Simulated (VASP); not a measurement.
Runs of VASP 6.6.1 on Cr. The typed cell holds 1 atom: a = 2.564 Å, b = 2.575 Å, c = 2.614 Å, α = 60.73°, β = 61.16°, γ = 60.86°. 

```tsv
fixed moment (μB)	pressure (GPa)	moment (μB)
6.0	160.7	6.00
3.8	61.4	3.80
4.5	(a)	4.50
3.0	32.6	3.00
```

Alike in all rows: task single point; level PBE; potentials or basis VASP PAW PBE potentials, release 64 (Cr_pv); spin collinear, ferromagnetic start; cell as given; k mesh 10 × 10 × 10; cutoff (eV) 520; smearing fermi-dirac 0.05 eV.

Fill in the values left out.

(a) 89.6.

Caveats: the cell stands under pressure; the total moment is fixed, so each spin has its own Fermi level and the state may be an excited one.

Time and hardware: 4 timed runs behind this (PBE single point) took 78 s to 1.7 min of wall time each, on one MPI rank of Intel Xeon 6975P-C (Granite Rapids). The hosts were shared with other jobs, which can slow a run.
